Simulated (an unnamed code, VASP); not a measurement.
# La3N2: VASP beside the unnamed code

```
CELL_PARAMETERS angstrom
-2.69514 2.69514 4.16688
2.69514 -2.69514 4.16688
2.69514 2.69514 -4.16688
ATOMIC_POSITIONS crystal
La 0.75000 0.25000 0.50000
La 0.25000 0.75000 0.50000
La 0.50000 0.50000 0.00000
N 0.15131 0.15131 0.00000
N 0.84869 0.84869 0.00000
```

Alike in both runs: task relaxation of cell and atoms; functional PBE; k mesh 4 × 4 × 4; occupations gaussian, width 0.1 eV; no spin polarisation.

|  | VASP | unnamed code |
| --- | --- | --- |
| version | VASP 6.6.1 | unnamed code |
| potentials or method | VASP PAW PBE potentials, release 64 (La, N), cutoff 600 eV | scalar-relativistic, plane waves, PAW |
| valence electrons in the cell | 43 | 43 |

```csv
,VASP,unnamed code,unnamed code less VASP
"gap on the k mesh at the Fermi level, each at its own relaxed structure (eV)",none,none,-
relaxed volume (Å³/atom),29.00,29.57,+0.573
relaxed length of the cell vector where the two differ most in proportion (Å),6.923,7.135,+0.2116
```

A gap of «none» marks a metal or a gap that the smearing closes.

The k mesh is coarse, so the values compare programs but aren't converged. Neither program's run includes spin-orbit coupling. Noted on VASP's run: the volume moved by over 15 %.

Cost of the runs:

|  | VASP | unnamed code |
| --- | --- | --- |
| wall time | not given | 41 s |
| run on | 1 core | 1 thread |
| processor | Intel Xeon Platinum 8488C (Sapphire Rapids) | Intel Xeon 6975P-C (Granite Rapids) |
| launch command | `mpirun -np 1 vasp_std > vasp.out` | `dft run input.yaml --threads 1 --pin off --max-ram 2560MiB --backend cpu --events-out ev --progress --plain --runs-dir out` |

Each time is that of a single run on a shared host, so it is rough. The unnamed code's time covers its whole relaxation, of 19 steps. The unnamed code was a development build.
